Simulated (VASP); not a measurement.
# CaO (Fm-3m) in VASP: notebook

The runs below take CaO through single point, relaxation of cell and atoms, with PBEsol.

All numbers are computed with VASP 6.6.1; they aren't measurements. Logs are shortened: lines on timing, memory, paths and dates and some standing lists are left out, and cuts for length are marked.

### 1 The cell of the first run

It takes space group Fm-3m (No. 225, cubic). Conventional cell: a = 4.807 Å, b = 4.807 Å, c = 4.807 Å, α = 90.00°, β = 90.00°, γ = 90.00°. Ca (site symmetry m-3m) has 6 O at 2.40 Å within 3.2 Å. O (site symmetry m-3m) has 6 Ca at 2.40 Å within 3.2 Å.

### 2 Single point, PBEsol

INCAR reads:

```
  PREC = Accurate
  ENCUT = 600
  EDIFF = 1E-6
  ISMEAR = 0
  SIGMA = 0.1
  LREAL = F
  LASPH = T
  NELM = 120
  ALGO = Normal
  ISIF = 2
  LWAVE = F
  LCHARG = F
  GGA = PS
  NBANDS = 15
  GGA_COMPAT = F
```

KPOINTS reads:

```
Automatic mesh
0
Gamma
  6 6 6
```

POSCAR reads:

```
CaO
1.0
    0.0000000000      2.4035557000      2.4035557000
    2.4035557000      0.0000000000      2.4035557000
    2.4035557000      2.4035557000      0.0000000000
Ca O
1 1
Direct
    0.0000000000      0.0000000000      0.0000000000
    0.5000000000      0.5000000000      0.5000000000
```

Potentials or basis: VASP PAW PBE potentials, release 64 (Ca_sv, O).

Run with:

```console
$ cat potpaw_PBE.64/Ca_sv/POTCAR potpaw_PBE.64/O/POTCAR > POTCAR
$ mpirun -np 1 vasp_std > vasp.out
```

OUTCAR:

```text
PREC = Accurate
   ENCUT = 600
   EDIFF = 1E-6
   ISMEAR = 0
   LREAL = F
   LASPH = T
   NELM = 120
   ISIF = 2
   GGA = PS

 ion  position               nearest neighbor table
   1  0.000  0.000  0.000-   2 2.40   2 2.40   2 2.40   2 2.40   2 2.40   2 2.40
   2  0.500  0.500  0.500-   1 2.40   1 2.40   1 2.40   1 2.40   1 2.40   1 2.40

  LATTYP: Found a face centered cubic cell.
 ALAT       =     4.8071114000

  Lattice vectors:

 A1 = (   0.0000000000,   2.4035557000,   2.4035557000)
 A2 = (   2.4035557000,   0.0000000000,   2.4035557000)
 A3 = (   2.4035557000,   2.4035557000,   0.0000000000)

Analysis of symmetry for initial positions (statically):
=====================================================================
 Subroutine PRICEL returns:
 Original cell was already a primitive cell.

 Routine SETGRP: Setting up the symmetry group for a
 face centered cubic supercell.

 Subroutine GETGRP returns: Found 48 space group operations
 (whereof 48 operations were pure point group operations)
 out of a pool of 48 trial point group operations.

The static configuration has the point symmetry O_h .

Analysis of symmetry for dynamics (positions and initial velocities):
=====================================================================
 Subroutine PRICEL returns:
 Original cell was already a primitive cell.

 Routine SETGRP: Setting up the symmetry group for a
 face centered cubic supercell.

 Subroutine GETGRP returns: Found 48 space group operations
 (whereof 48 operations were pure point group operations)
 out of a pool of 48 trial point group operations.

The dynamic configuration has the point symmetry O_h .

 Subroutine INISYM returns: Found 48 space group operations
 (whereof 48 operations are pure point group operations),
 and found     1 'primitive' translations

----------------------------------------------------------------------------------------

                                     Primitive cell

  volume of cell :      27.7711

  direct lattice vectors                    reciprocal lattice vectors
     0.000000000  2.403555700  2.403555700    -0.208025135  0.208025135  0.208025135
     2.403555700  0.000000000  2.403555700     0.208025135 -0.208025135  0.208025135
     2.403555700  2.403555700  0.000000000     0.208025135  0.208025135 -0.208025135

  length of vectors
     3.399141069  3.399141069  3.399141069     0.360310104  0.360310104  0.360310104

  position of ions in fractional coordinates (direct lattice)
     0.000000000  0.000000000  0.000000000
     0.500000000  0.500000000  0.500000000

  ion indices of the primitive-cell ions
   primitive index   ion index
                 1           1
                 2           2

----------------------------------------------------------------------------------------

 KPOINTS: Automatic mesh

Automatic generation of k-mesh.
 Grid dimensions read from file:
 generate k-points for:    6    6    6

 Generating k-lattice:

  Cartesian coordinates                     Fractional coordinates (reciprocal lattice)
    -0.034670856  0.034670856  0.034670856     0.166666667  0.000000000  0.000000000
     0.034670856 -0.034670856  0.034670856     0.000000000  0.166666667  0.000000000
     0.034670856  0.034670856 -0.034670856     0.000000000  0.000000000  0.166666667

  Length of vectors
     0.060051684  0.060051684  0.060051684

  Shift w.r.t. Gamma in fractional coordinates (k-lattice)
     0.000000000  0.000000000  0.000000000

 Subroutine IBZKPT returns following result:
 ===========================================

 Found     16 irreducible k-points:

 Following reciprocal coordinates:
            Coordinates               Weight
  0.000000  0.000000  0.000000      1.000000
  0.166667  0.000000  0.000000      8.000000
  0.333333  0.000000  0.000000      8.000000
  0.500000  0.000000  0.000000      4.000000
  0.166667  0.166667  0.000000      6.000000
  0.333333  0.166667  0.000000     24.000000
[... 8 lines left out ...]
 -0.333333  0.333333  0.166667     24.000000
 -0.333333  0.500000  0.166667     12.000000
   k-points           NKPTS =     16   k-points in BZ     NKDIM =     16   number of bands    NBANDS=     15
   number of dos      NEDOS =    301   number of ions     NIONS =      2
   total plane-waves  NPLWV =  21952
   dimension x,y,z NGX =    28 NGY =   28 NGZ =   28
   dimension x,y,z NGXF=    56 NGYF=   56 NGZF=   56
   ions per type =               1   1
   NGX,Y,Z   is equivalent  to a cutoff of  13.69, 13.69, 13.69 a.u.
   NGXF,Y,Z  is equivalent  to a cutoff of  27.39, 27.39, 27.39 a.u.
 SYSTEM =  unknown system
   PREC   = accura    normal or accurate (medium, high low for compatibility)
   ISTART =      0    job   : 0-new  1-cont  2-samecut
   ICHARG =      2    charge: 1-file 2-atom 10-const
   ISPIN  =      1    spin polarized calculation?
   LNONCOLLINEAR =      F non collinear calculations
   LSORBIT =      F    spin-orbit coupling
   LASPH  =      T    aspherical Exc in radial PAW
   ENCUT  =  600.0 eV  44.10 Ry    6.64 a.u.   6.79  6.79  6.79*2*pi/ulx,y,z
   NELM   =    120;   NELMIN=  2; NELMDL= -5     # of ELM steps
   EDIFF  = 0.1E-05   stopping-criterion for ELM
   LREAL  =      F    real-space projection
   EDIFFG = 0.1E-04   stopping-criterion for IOM
   NSW    =      0    number of steps for IOM
   IBRION =     -1    ionic relax: 0-MD 1-quasi-New 2-CG
   NFREE  =      0    steps in history (QN), initial steepest desc. (CG)
   ISIF   =      2    stress and relaxation
   ISYM   =      2    0-nonsym 1-usesym 2-fastsym
   POTIM  = 0.5000    time-step for ionic-motion
   TEBEG  =    0.0;   TEEND  =   0.0 temperature during run
   PSTRESS=    0.0 pullay stress
   NELECT =      16.0000    total number of electrons
   NUPDOWN=      -1.0000    fix difference up-down
   EMIN   =  10.00;   EMAX   =-10.00  energy-range for DOS
   EFERMI =   0.00;   METHOD = LEGACY
   ISMEAR =     0;   SIGMA  =   0.10  broadening in eV -4-tet -1-fermi 0-gaus
   EFERMI_NEDOS =   21; number of points for ismear=-14 and -15
   IALGO  =     38    algorithm
   IMIX   =      4    mixing-type and parameters
     AMIX     =   0.40;   BMIX     =  1.00
     AMIX_MAG =   1.60;   BMIX_MAG =  1.00
  volume/ion in A,a.u.               =      13.89        93.70
  Fermi-wavevector in a.u.,A,eV,Ry     =   1.362231  2.574243 25.247954  1.855672
  Thomas-Fermi vector in A             =   2.488738
   LORBIT       =      0    0 simple, 1 ext, 2 COOP (PROOUT), +10 PAW based schemes
   GGA     = PS    functional components
   LHFCALC =     F    Hartree Fock is set to
   AEXX    =    0.0000 exact exchange contribution
   IVDW    =     0    specifies the selected vdW correction
   LEPSILON=     F    determine dielectric tensor
   LRPA    =     F    only Hartree local field effects (RPA)
 non-spin polarized calculation
 Gauss-broadening in eV      SIGMA  =   0.10
  energy-cutoff  :      600.00
  volume of cell :       27.77
 maximum number of plane-waves:       941
   NGX = 13   NGY = 13   NGZ = 13

 number of electron      15.9999997 magnetization

 Free energy of the ion-electron system (eV)
  ---------------------------------------------------
  ext. energy  EPLUGINS =         0.00000000
  ---------------------------------------------------
  free energy    TOTEN  =       -13.41037283 eV

  energy without entropy =      -13.41037283  energy(sigma->0) =      -13.41037283

 E-fermi :   2.6233     XC(G=0): -10.7335

 val. band max:        2.1915020567   @ k =   0.0000   0.0000   0.0000
 cond. band min:       5.7261914080   @ k =   0.5000   0.5000   0.0000
 fundamental gap:      3.5346893513
 Fermi energy:         2.6232921351

 k-point     1 :       0.0000    0.0000    0.0000
  band No.  band energies     occupation
      1     -35.1966      2.00000
      2     -16.0382      2.00000
      3     -16.0382      2.00000
      4     -16.0382      2.00000
      5     -13.2522      2.00000
      6       2.1915      2.00000
      7       2.1915      2.00000
      8       2.1915      2.00000
      9       6.7516      0.00000
     10       8.3838      0.00000
     11       8.3838      0.00000
     12       8.3838      0.00000
     13       9.9193      0.00000
     14       9.9193      0.00000
     15      17.0194      0.00000

 k-point     2 :       0.1667    0.0000    0.0000
  band No.  band energies     occupation
      1     -35.1701      2.00000
      2     -16.3994      2.00000
      3     -16.0522      2.00000
      4     -16.0522      2.00000
      5     -12.8723      2.00000
      6       1.3092      2.00000
      7       1.8360      2.00000
      8       1.8360      2.00000
      9       7.8720      0.00000
     10       8.3489      0.00000
     11       8.8511      0.00000
     12       8.8511      0.00000
     13      10.5537      0.00000
     14      10.5537      0.00000
     15      17.9362      0.00000

 k-point     3 :       0.3333    0.0000    0.0000
  band No.  band energies     occupation
      1     -35.1167      2.00000
      2     -16.9581      2.00000
      3     -16.0799      2.00000
      4     -16.0799      2.00000
      5     -12.2719      2.00000
      6       0.0290      2.00000
      7       1.2349      2.00000
      8       1.2349      2.00000
      9       8.6714      0.00000
     10       9.7919      0.00000
     11       9.9276      0.00000
     12       9.9276      0.00000
     13      11.8639      0.00000
     14      11.8639      0.00000
     15      17.3248      0.00000
[... 199 lines left out ...]
 k-point    15 :      -0.3333    0.3333    0.1667
  band No.  band energies     occupation
      1     -35.0653      2.00000
      2     -16.8028      2.00000
      3     -16.3785      2.00000
      4     -16.2386      2.00000
      5     -12.4507      2.00000
      6       0.4366      2.00000
      7       1.0801      2.00000
      8       1.1690      2.00000
      9       8.6667      0.00000
     10       8.6811      0.00000
     11      10.8753      0.00000
     12      11.3275      0.00000
     13      12.3275      0.00000
     14      15.0091      0.00000
     15      15.7999      0.00000

 k-point    16 :      -0.3333    0.5000    0.1667
  band No.  band energies     occupation
      1     -35.0574      2.00000
      2     -16.5661      2.00000
      3     -16.4345      2.00000
      4     -16.3722      2.00000
      5     -12.6998      2.00000
      6       0.9591      2.00000
      7       1.1016      2.00000
      8       1.3661      2.00000
      9       7.1386      0.00000
     10       9.8280      0.00000
     11      10.5398      0.00000
     12      11.7884      0.00000
     13      11.9300      0.00000
     14      15.0229      0.00000
     15      15.7084      0.00000

------------------------ aborting loop because EDIFF is reached ----------------------------------------

  FORCE on cell =-STRESS in cart. coord.  units (eV):
  Direction    XX          YY          ZZ          XY          YZ          ZX
  --------------------------------------------------------------------------------------
  -------------------------------------------------------------------------------------
  Total       -0.3926459     -0.3926459     -0.3926459      0.0000000     -0.0000000      0.0000000
  in kB      -22.6526522    -22.6526522    -22.6526522      0.0000000     -0.0000000      0.0000000
  external PRESSURE =     -22.6526522 kB  Pullay stress =       0.0000000 kB

 VOLUME and BASIS-vectors are now :
 -----------------------------------------------------------------------------
  energy-cutoff  :      600.00
  volume of cell :       27.77
      direct lattice vectors                 reciprocal lattice vectors
     0.000000000  2.403555700  2.403555700    -0.208025135  0.208025135  0.208025135
     2.403555700  0.000000000  2.403555700     0.208025135 -0.208025135  0.208025135
     2.403555700  2.403555700  0.000000000     0.208025135  0.208025135 -0.208025135

 POSITION                                       TOTAL-FORCE (eV/Angst)
 -----------------------------------------------------------------------------------
      0.00000      0.00000      0.00000        -0.000000      0.000000     -0.000000
      2.40356      2.40356      2.40356         0.000000      0.000000      0.000000
 -----------------------------------------------------------------------------------
    total drift:                                0.000000      0.000000      0.000000

  FREE ENERGIE OF THE ION-ELECTRON SYSTEM (eV)
  ---------------------------------------------------
  free  energy   TOTEN  =       -13.4103728289 eV

  energy  without entropy=      -13.4103728289  energy(sigma->0) =      -13.41037283
```

It took 15 s on 1 thread of Intel Xeon 8259CL, shared host; peak memory 0.16 GiB.

What came out:

* Free energy: -13.4104 eV
* Pressure: -2.3 GPa
* Band gap on the k mesh: 3.53 eV (least direct gap 3.91 eV)

Caveat: the PAW data sets were made with another functional, which shifts forces and pressure a little. A k mesh can miss the band edges.

(Continued in part 2 of 2.)
